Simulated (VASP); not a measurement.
Wanted: the native input for a VASP 6.6.1 run.

| Item | Value |
| --- | --- |
| Task | single point |
| Functional | PBE |
| Potentials or basis | VASP PAW PBE potentials, release 64 (Ni) |
| Cutoff | 520 eV |
| k mesh | 8 × 8 × 1 |
| Occupations | fermi-dirac, width 0.1 eV |
| Spin | no spin polarisation |
| Hubbard terms | Ni d U = 3.0 eV |
| Dipole correction | no |
| Further INCAR settings | ALGO = Normal; EDIFF = 1e-06; NBANDS = 28; NELMDL = -8 |

The structure of Ni lies in POSCAR:

```
Ni
1.0
    2.4890160000      0.0000000000      0.0000000000
   -1.2445080000      2.1555510000      0.0000000000
    0.0000000000      0.0000000000     19.0968190000
Ni
4
Direct
    0.0000000000      0.0000000000      0.3422420000
    0.3333330000      0.6666670000      0.4462600000
    0.6666670000      0.3333330000      0.5535260000
    0.0000000000      0.0000000000      0.6597460000
```

The input as run:

INCAR

```
SYSTEM = Ni
  ALGO = Normal
  EDIFF = 1E-6
  ENCUT = 520
  GGA = PE
  GGA_COMPAT = .False.
  ISIF = 2
  ISMEAR = -1
  LASPH = .True.
  LCHARG = .False.
  LDAU = .True.
  LDAUJ = 0
  LDAUL = 2
  LDAUPRINT = 1
  LDAUTYPE = 2
  LDAUU = 3
  LMAXMIX = 4
  LREAL = .False.
  LWAVE = .False.
  NBANDS = 28
  NELM = 200
  NELMDL = -8
  PREC = Accurate
  SIGMA = 0.1
```

KPOINTS

```
k-points
0
Gamma
  8 8 1
  0 0 0
```

Potentials or basis: VASP PAW PBE potentials, release 64 (Ni).

The run is started by

```sh
$ cat potpaw_PBE.64/Ni/POTCAR > POTCAR
$ mpirun -np 1 vasp_std > vasp.out
```

It gave:

```
Largest force          : 0.325 eV/Å
Band gap on the k mesh : zero (bands 20 and 21 overlap by 0.69 eV)
```

Caveat: the k points lie up to 0.36 Å⁻¹ apart, too coarse for converged energies and pressures of a metal; there is no dipole correction, which matters where the two faces differ; the run has no spin polarisation; U without spin polarisation on a metal has little footing; the U is typed as a test and isn't derived for this compound.

Run time: 2.5 min on 1 thread of Intel Xeon 8481C (shared host), peak memory 0.22 GiB.
